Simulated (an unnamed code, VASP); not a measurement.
Hf4N2O: VASP beside the unnamed code

```
Hf N O
1.0
     3.17878    0.00000    0.00000
    -1.58939    2.75291    0.00000
     0.00000    0.00000   10.79582
Hf N O
4 2 1
Direct
  0.66667 0.33333 0.86290
  0.66667 0.33333 0.38098
  0.33333 0.66667 0.13710
  0.33333 0.66667 0.61902
  0.00000 0.00000 0.74258
  0.00000 0.00000 0.25742
  0.00000 0.00000 0.00000
```

Alike in both runs: functional PBE; k mesh 12 × 12 × 4; occupations gaussian, width 0.1 eV; no spin polarisation.

The unnamed code relaxed the structure, and its values are those at the end. VASP's run is a single point on that final structure, the one shown.

|  | VASP | unnamed code |
| --- | --- | --- |
| version | VASP 6.6.1 | unnamed code |
| potentials or method | VASP PAW PBE potentials, release 64 (Hf_pv, N, O) | scalar-relativistic, plane waves, PAW |
| plane-wave cutoff (eV) | 520 | 420 |
| valence electrons in the cell | 56 | 120 |

|  | VASP | unnamed code | unnamed code less VASP |
| --- | --- | --- | --- |
| gap on the k mesh at the Fermi level (eV) | none | none | - |
| pressure (GPa) | -1.8 | 0.0 | +1.76 |
| rms of the force components (eV/Å) | 0.031 | 0.002 | -0.0288 |

A gap of «none» marks a metal or a gap that the smearing closes. VASP's potentials hold 56 valence electrons a cell and the unnamed code's 120, so a difference there can come from the potentials and not from the codes.

Spin-orbit coupling is off throughout.

How long it took:

- unnamed code: 185 s of wall time on 1 thread of an Arm Neoverse V1, started by `dft run input.yaml --threads 1 --pin off --max-ram 2560MiB --backend cpu --events-out ev --progress --plain --runs-dir out`.

Each time is that of a single run on a shared host, so it is rough. The unnamed code's time covers its whole relaxation, of 5 steps. The unnamed code was a development build. These times show the scale of the cost.
